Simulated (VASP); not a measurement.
# SbS (P-1) in VASP: notebook

Runs on SbS. Level: PBE. Tasks: single point.

Everything below comes from runs of VASP 6.6.1. Logs are shortened: lines on timing, memory, paths and dates and some standing lists are left out, and cuts for length are marked.

### Step 1. The cell of the first run

The typed cell holds 4 atoms: a = 3.850 Å, b = 5.066 Å, c = 10.062 Å, α = 84.91°, β = 88.74°, γ = 89.64°.

### Step 2. Single point, PBE (strained and its atoms moved)

INCAR reads:

```
  PREC = Accurate
  ENCUT = 520
  EDIFF = 1E-6
  ISMEAR = 0
  SIGMA = 0.1
  LREAL = F
  LASPH = T
  NELM = 100
  ALGO = Normal
  ISIF = 2
  LWAVE = F
  LCHARG = T
  GGA = PE
  LELF = T
  LVHAR = T
  NBANDS = 19
```

KPOINTS reads:

```
Automatic mesh
0
Gamma
  12 8 4
```

POSCAR reads:

```
SbS
1.0
    3.8500541056     -0.0073519360     -0.0277051904
    0.0410508891      5.0658753664     -0.0541959260
    0.2950046098      0.9974686021     10.0083841349
Sb S
2 2
Direct
    0.2646180567      0.7984986014      0.4238292008
    0.7353819433      0.2015013986      0.5761707992
    0.7331455754      0.4115409732      0.3597691838
    0.2668544246      0.5884590268      0.6402308162
```

Potentials or basis: VASP PAW PBE potentials, release 64 (Sb, S).

Started as:

```console
> cat potpaw_PBE.64/Sb/POTCAR potpaw_PBE.64/S/POTCAR > POTCAR
> mpirun -np 1 vasp_std > vasp.out
```

OUTCAR:

```text
PREC = Accurate
   ENCUT = 520
   EDIFF = 1E-6
   ISMEAR = 0
   LREAL = F
   LASPH = T
   NELM = 100
   ISIF = 2
   GGA = PE

 ion  position               nearest neighbor table
   1  0.265  0.798  0.424-   4 2.34   3 2.76   3 2.96   2 3.24   2 3.32   2 3.74
   2  0.735  0.202  0.576-   3 2.34   4 2.76   4 2.96   1 3.24   1 3.32   1 3.74
   3  0.733  0.412  0.360-   2 2.34   1 2.76   1 2.96
   4  0.267  0.588  0.640-   1 2.34   2 2.76   2 2.96

  LATTYP: Found a triclinic cell.
 ALAT       =    11.6603145874
 B/A-ratio  =     0.4344935580
 C/A-ratio  =     0.3301935620
 COS(alpha) =     0.0062700944
 COS(beta)  =     0.0216837436
 COS(gamma) =     0.5110529596

  Lattice vectors:

 A1 = (  -0.3360554989,  -6.0633439685,  -9.9541882089)
 A2 = (  -0.0410508891,  -5.0658753664,   0.0541959260)
 A3 = (  -3.8500541056,   0.0073519360,   0.0277051904)

Analysis of symmetry for initial positions (statically):
=====================================================================
 Subroutine PRICEL returns:
 Original cell was already a primitive cell.

 Routine SETGRP: Setting up the symmetry group for a
 triclinic supercell.

 Subroutine GETGRP returns: Found  2 space group operations
 (whereof  2 operations were pure point group operations)
 out of a pool of  2 trial point group operations.

The static configuration has the point symmetry S_2 .

Analysis of symmetry for dynamics (positions and initial velocities):
=====================================================================
 Subroutine PRICEL returns:
 Original cell was already a primitive cell.

 Routine SETGRP: Setting up the symmetry group for a
 triclinic supercell.

 Subroutine GETGRP returns: Found  2 space group operations
 (whereof  2 operations were pure point group operations)
 out of a pool of  2 trial point group operations.

The dynamic configuration has the point symmetry S_2 .

 Subroutine INISYM returns: Found  2 space group operations
 (whereof  2 operations are pure point group operations),
 and found     1 'primitive' translations

----------------------------------------------------------------------------------------

                                     Primitive cell

  volume of cell :     195.4540

  direct lattice vectors                    reciprocal lattice vectors
     3.850054106 -0.007351936 -0.027705190     0.259678925 -0.002183844 -0.007436581
     0.041050889  5.065875366 -0.054195926     0.000235073  0.197187026 -0.019659239
     0.295004610  0.997468602 10.008384135     0.000720116  0.001061733  0.099789187

  length of vectors
     3.850160808  5.066331572 10.062292200     0.259794565  0.198164740  0.099797433

  position of ions in fractional coordinates (direct lattice)
     0.264618057  0.798498601  0.423829201
     0.735381943  0.201501399  0.576170799
     0.733145575  0.411540973  0.359769184
     0.266854425  0.588459027  0.640230816

  ion indices of the primitive-cell ions
   primitive index   ion index
                 1           1
                 2           2
                 3           3
                 4           4

----------------------------------------------------------------------------------------

 KPOINTS: Automatic mesh

Automatic generation of k-mesh.
 Grid dimensions read from file:
 generate k-points for:   12    8    4

 Generating k-lattice:

  Cartesian coordinates                     Fractional coordinates (reciprocal lattice)
     0.021639910 -0.000181987 -0.000619715     0.083333333  0.000000000  0.000000000
     0.000029384  0.024648378 -0.002457405     0.000000000  0.125000000  0.000000000
     0.000180029  0.000265433  0.024947297     0.000000000 -0.000000000  0.250000000

  Length of vectors
     0.021649547  0.024770593  0.024949358

  Shift w.r.t. Gamma in fractional coordinates (k-lattice)
     0.000000000  0.000000000  0.000000000

 Subroutine IBZKPT returns following result:
 ===========================================

 Found    196 irreducible k-points:

 Following reciprocal coordinates:
            Coordinates               Weight
  0.000000  0.000000  0.000000      1.000000
  0.083333 -0.000000 -0.000000      2.000000
  0.166667 -0.000000 -0.000000      2.000000
  0.250000 -0.000000 -0.000000      2.000000
  0.333333 -0.000000 -0.000000      2.000000
  0.416667 -0.000000 -0.000000      2.000000
[... 16 lines left out ...]
  0.250000  0.250000 -0.000000      2.000000
  0.333333  0.250000 -0.000000      2.000000
 [... further k-points ...]
   k-points           NKPTS =    196   k-points in BZ     NKDIM =    196   number of bands    NBANDS=     19
   number of dos      NEDOS =    301   number of ions     NIONS =      4
   total plane-waves  NPLWV =  96000
   dimension x,y,z NGX =    30 NGY =   40 NGZ =   80
   dimension x,y,z NGXF=    60 NGYF=   80 NGZF=  160
   ions per type =               2   2
   NGX,Y,Z   is equivalent  to a cutoff of  12.95, 13.13, 13.22 a.u.
   NGXF,Y,Z  is equivalent  to a cutoff of  25.91, 26.25, 26.43 a.u.
 SYSTEM =  unknown system
   PREC   = accura    normal or accurate (medium, high low for compatibility)
   ISTART =      0    job   : 0-new  1-cont  2-samecut
   ICHARG =      2    charge: 1-file 2-atom 10-const
   ISPIN  =      1    spin polarized calculation?
   LNONCOLLINEAR =      F non collinear calculations
   LSORBIT =      F    spin-orbit coupling
   LASPH  =      T    aspherical Exc in radial PAW
   ENCUT  =  520.0 eV  38.22 Ry    6.18 a.u.   7.16  9.42 18.71*2*pi/ulx,y,z
   NELM   =    100;   NELMIN=  2; NELMDL= -5     # of ELM steps
   EDIFF  = 0.1E-05   stopping-criterion for ELM
   LREAL  =      F    real-space projection
   EDIFFG = 0.1E-04   stopping-criterion for IOM
   NSW    =      0    number of steps for IOM
   IBRION =     -1    ionic relax: 0-MD 1-quasi-New 2-CG
   NFREE  =      0    steps in history (QN), initial steepest desc. (CG)
   ISIF   =      2    stress and relaxation
   ISYM   =      2    0-nonsym 1-usesym 2-fastsym
   POTIM  = 0.5000    time-step for ionic-motion
   TEBEG  =    0.0;   TEEND  =   0.0 temperature during run
   PSTRESS=    0.0 pullay stress
   NELECT =      22.0000    total number of electrons
   NUPDOWN=      -1.0000    fix difference up-down
   EMIN   =  10.00;   EMAX   =-10.00  energy-range for DOS
   EFERMI =   0.00;   METHOD = LEGACY
   ISMEAR =     0;   SIGMA  =   0.10  broadening in eV -4-tet -1-fermi 0-gaus
   EFERMI_NEDOS =   21; number of points for ismear=-14 and -15
   IALGO  =     38    algorithm
   IMIX   =      4    mixing-type and parameters
     AMIX     =   0.40;   BMIX     =  1.00
     AMIX_MAG =   1.60;   BMIX_MAG =  1.00
  volume/ion in A,a.u.               =      48.86       329.75
  Fermi-wavevector in a.u.,A,eV,Ry     =   0.790437  1.493710  8.500804  0.624791
  Thomas-Fermi vector in A             =   1.895779
   LORBIT       =      0    0 simple, 1 ext, 2 COOP (PROOUT), +10 PAW based schemes
   GGA     = PE    functional components
   LHFCALC =     F    Hartree Fock is set to
   AEXX    =    0.0000 exact exchange contribution
   IVDW    =     0    specifies the selected vdW correction
   LEPSILON=     F    determine dielectric tensor
   LRPA    =     F    only Hartree local field effects (RPA)
 non-spin polarized calculation
 Gauss-broadening in eV      SIGMA  =   0.10
  energy-cutoff  :      520.00
  volume of cell :      195.45
 maximum number of plane-waves:      5298
 NGX is ok and might be reduce to    30
   NGX = 15   NGY = 19   NGZ = 37

 number of electron      21.9999997 magnetization

 Free energy of the ion-electron system (eV)
  ---------------------------------------------------
  ext. energy  EPLUGINS =         0.00000000
  ---------------------------------------------------
  free energy    TOTEN  =       -16.59647849 eV

  energy without entropy =      -16.59113839  energy(sigma->0) =      -16.59380844

 E-fermi :   1.1105     XC(G=0):  -5.8691

 val. band max:        1.1024900851   @ k =   0.4167   0.2500   0.0000
 cond. band min:       1.1562361755   @ k =   0.4167  -0.3750   0.2500
 fundamental gap:      0.0537460904
 Fermi energy:         1.1105312668

 k-point     1 :       0.0000    0.0000    0.0000
  band No.  band energies     occupation
      1     -13.5717      2.00000
      2     -11.7507      2.00000
      3      -7.9640      2.00000
      4      -7.4144      2.00000
      5      -3.7606      2.00000
      6      -3.2529      2.00000
[... 11 lines left out ...]
     18       5.1768      0.00000
     19       7.3245      0.00000

 k-point     2 :       0.0833   -0.0000   -0.0000
  band No.  band energies     occupation
      1     -13.5289      2.00000
      2     -11.7499      2.00000
      3      -7.9583      2.00000
      4      -7.4020      2.00000
      5      -3.7283      2.00000
      6      -3.2281      2.00000
[... 11 lines left out ...]
     18       5.3487      0.00000
     19       7.4213      0.00000

 k-point     3 :       0.1667   -0.0000   -0.0000
  band No.  band energies     occupation
      1     -13.4036      2.00000
      2     -11.7552      2.00000
      3      -7.9445      2.00000
      4      -7.3741      2.00000
      5      -3.6430      2.00000
      6      -3.1522      2.00000
[... 11 lines left out ...]
     18       5.9834      0.00000
     19       7.3102      0.00000

 k-point     4 :       0.2500   -0.0000   -0.0000
  band No.  band energies     occupation
      1     -13.2059      2.00000
      2     -11.7885      2.00000
      3      -7.9275      2.00000
      4      -7.3553      2.00000
      5      -3.5504      2.00000
      6      -3.2796      2.00000
[... 11 lines left out ...]
     18       6.8444      0.00000
     19       7.0226      0.00000

 k-point     5 :       0.3333   -0.0000   -0.0000
  band No.  band energies     occupation
      1     -12.9550      2.00000
      2     -11.8759      2.00000
      3      -7.9043      2.00000
      4      -7.3718      2.00000
      5      -3.5312      2.00000
      6      -3.3246      2.00000
[... 11 lines left out ...]
     18       6.5296      0.00000
     19       7.1478      0.00000

 k-point     6 :       0.4167   -0.0000   -0.0000
  band No.  band energies     occupation
      1     -12.6893      2.00000
      2     -12.0244      2.00000
      3      -7.8699      2.00000
      4      -7.4222      2.00000
      5      -3.4615      2.00000
      6      -3.2747      2.00000
[... 11 lines left out ...]
     18       6.4316      0.00000
     19       7.0723      0.00000

 k-point     7 :       0.5000   -0.0000   -0.0000
  band No.  band energies     occupation
      1     -12.5310      2.00000
      2     -12.1406      2.00000
      3      -7.8480      2.00000
      4      -7.4546      2.00000
      5      -3.3449      2.00000
      6      -3.3057      2.00000
[... 11 lines left out ...]
     18       6.5053      0.00000
     19       7.3491      0.00000

 k-point     8 :      -0.0000    0.1250   -0.0000
  band No.  band energies     occupation
      1     -13.5282      2.00000
      2     -11.7645      2.00000
      3      -8.4097      2.00000
      4      -7.0482      2.00000
      5      -3.6700      2.00000
      6      -3.3351      2.00000
[... 256 lines left out ...]
 k-point    20 :      -0.0000    0.2500   -0.0000
  band No.  band energies     occupation
      1     -13.4119      2.00000
      2     -11.8116      2.00000
      3      -8.9626      2.00000
      4      -6.7268      2.00000
      5      -3.7129      2.00000
      6      -2.9980      2.00000
[... 11 lines left out ...]
     18       5.3285      0.00000
     19       7.2818      0.00000

 k-point    21 :       0.0833    0.2500   -0.0000
  band No.  band energies     occupation
      1     -13.3745      2.00000
      2     -11.8067      2.00000
      3      -8.8995      2.00000
      4      -6.7586      2.00000
      5      -3.7049      2.00000
      6      -3.2097      2.00000
[... 11 lines left out ...]
     18       5.6555      0.00000
     19       7.2989      0.00000

 k-point    22 :       0.1667    0.2500   -0.0000
  band No.  band energies     occupation
      1     -13.2598      2.00000
      2     -11.8049      2.00000
      3      -8.7442      2.00000
      4      -6.8297      2.00000
      5      -3.7910      2.00000
      6      -3.4181      2.00000
[... 11 lines left out ...]
     18       6.4319      0.00000
     19       7.2956      0.00000

 k-point    23 :       0.2500    0.2500   -0.0000
  band No.  band energies     occupation
      1     -13.0785      2.00000
      2     -11.8243      2.00000
      3      -8.5089      2.00000
      4      -6.9589      2.00000
      5      -4.1060      2.00000
      6      -3.3862      2.00000
[... 11 lines left out ...]
     18       6.9995      0.00000
     19       7.1777      0.00000

 k-point    24 :       0.3333    0.2500   -0.0000
  band No.  band energies     occupation
      1     -12.8507      2.00000
      2     -11.8879      2.00000
      3      -8.2192      2.00000
      4      -7.1479      2.00000
      5      -4.3591      2.00000
      6      -3.4435      2.00000
[... 11 lines left out ...]
     18       6.7875      0.00000
     19       7.1347      0.00000

 [... further k-points ...]

------------------------ aborting loop because EDIFF is reached ----------------------------------------

  FORCE on cell =-STRESS in cart. coord.  units (eV):
  Direction    XX          YY          ZZ          XY          YZ          ZX
  --------------------------------------------------------------------------------------
  -------------------------------------------------------------------------------------
  Total       -0.0224453      0.8281307      3.5683094     -0.4700154     -1.6980595     -0.5594329
  in kB       -0.1839891      6.7883604     29.2501779     -3.8528144    -13.9193488     -4.5857882
  external PRESSURE =      11.9515164 kB  Pullay stress =       0.0000000 kB

 VOLUME and BASIS-vectors are now :
 -----------------------------------------------------------------------------
  energy-cutoff  :      520.00
  volume of cell :      195.45
      direct lattice vectors                 reciprocal lattice vectors
     3.850054106 -0.007351936 -0.027705190     0.259678925 -0.002183844 -0.007436581
     0.041050889  5.065875366 -0.054195926     0.000235073  0.197187026 -0.019659239
     0.295004610  0.997468602 10.008384135     0.000720116  0.001061733  0.099789187

 POSITION                                       TOTAL-FORCE (eV/Angst)
 -----------------------------------------------------------------------------------
      1.17660      4.46591      4.19124        -0.110919      0.409303     -0.826861
      3.00951      1.59009      5.73524         0.110919     -0.409303      0.826861
      2.94568      2.43828      3.55809         0.261095      0.379162     -0.819852
      1.24043      3.61771      6.36839        -0.261095     -0.379162      0.819852
 -----------------------------------------------------------------------------------
    total drift:                                0.000000      0.000000      0.000000

  FREE ENERGIE OF THE ION-ELECTRON SYSTEM (eV)
  ---------------------------------------------------
  free  energy   TOTEN  =       -16.5964784856 eV

  energy  without entropy=      -16.5911383917  energy(sigma->0) =      -16.59380844
```

It took 10 min on 1 thread of Intel Xeon Platinum 8259CL at 2.50GHz (Skylake/Cascade Lake), shared host; peak memory 0.75 GiB.

Results:

```
Free energy            : -16.5965 eV
Pressure               : 1.2 GPa
Largest force          : 0.940 eV/Å
Band gap on the k mesh : zero (band 11 reaches 2.24 eV, above the bottom of band 12 at -0.46 eV)
```

Forces on the atoms (eV/Å):
```
Sb  -0.111  0.409 -0.827
Sb   0.111 -0.409  0.827
S    0.261  0.379 -0.820
S   -0.261 -0.379  0.820
```

Caveat: the cell differs from its parent crystal (strained and its atoms moved); spin-orbit coupling is left out, which moves the levels of the heavy elements.

### Step 3. Single point, PBE (strained and its atoms moved)

INCAR reads:

```
SYSTEM = SbS
  PREC = Accurate
  ENCUT = 520
  EDIFF = 1E-7
  ISMEAR = 0
  SIGMA = 0.1
  LREAL = .FALSE.
  LASPH = .TRUE.
  NELM = 100
  ALGO = Normal
  ISIF = 2
  LWAVE = .FALSE.
  LCHARG = .FALSE.
  GGA = PE
  NBANDS = 19
```

KPOINTS reads:

```
Automatic mesh
0
G
  12 8 4
  0 0 0
```

POSCAR reads:

```
SbS
1.0
    3.8480033024      0.0632266496      0.0541334656
    0.1323631804      4.8713544073      0.0391695932
    0.5325937714      1.1512696666      9.5238543727
Sb S
2 2
Direct
    0.2683876270      0.8065561906      0.4175074927
    0.7316123730      0.1934438094      0.5824925073
    0.7797300481      0.4256531226      0.3636139726
    0.2202699519      0.5743468774      0.6363860274
```

Potentials or basis: VASP PAW PBE potentials, release 64 (Sb, S).

Started as:

```console
> cat potpaw_PBE.64/Sb/POTCAR potpaw_PBE.64/S/POTCAR > POTCAR
> mpirun -np 1 vasp_std > vasp.out
```

Run time: 8.3 min. Hardware: 1 thread of Intel Xeon Platinum 8259CL at 2.50GHz (Skylake/Cascade Lake), shared host; peak memory 0.67 GiB.

The run converged. Its results:

- Free energy: -16.2562 eV
- Pressure: 5.0 GPa
- Largest force: 2.692 eV/Å
- Band gap on the k mesh: zero (band 11 reaches 3.10 eV, above the bottom of band 12 at 0.26 eV)

Forces on the atoms (eV/Å):
```
Sb   0.056  1.220 -2.203
Sb  -0.056 -1.220  2.203
S    0.139  0.600 -2.620
S   -0.139 -0.600  2.620
```

Stress tensor (GPa, compression positive):
```
 2.13 -0.78 -0.38
-0.78  3.71 -3.11
-0.38 -3.11  9.17
```

Levels at points of the mesh, in eV from the Fermi level:
```csv
k point,band 9,band 10,band 11,band 12,band 13,band 14
"(0.00, 0.00, 0.00)",-2.37,-1.95,1.24,1.96,2.34,2.53
"(0.50, 0.00, 0.00)",-2.91,-2.85,-1.72,-1.43,2.01,2.28
"(0.00, 0.50, 0.00)",-1.93,-1.64,-0.87,-0.15,1.68,1.82
"(0.50, 0.50, 0.00)",-3.02,-2.90,1.40,1.68,2.23,2.75
"(0.00, 0.00, 0.50)",-2.37,-1.95,1.28,1.95,1.99,2.53
"(0.50, 0.00, 0.50)",-2.91,-2.85,-1.72,-1.43,2.01,2.26
"(0.00, 0.50, 0.50)",-1.93,-1.64,-0.87,-0.15,1.73,1.86
"(0.50, 0.50, 0.50)",-3.02,-2.90,1.40,1.69,2.23,2.77
```

Caveat: the cell differs from its parent crystal (strained and its atoms moved); spin-orbit coupling is left out, which moves the levels of the heavy elements; forces of over 1 eV/Å act on the atoms, so gaps and moduli don't describe the material at rest.
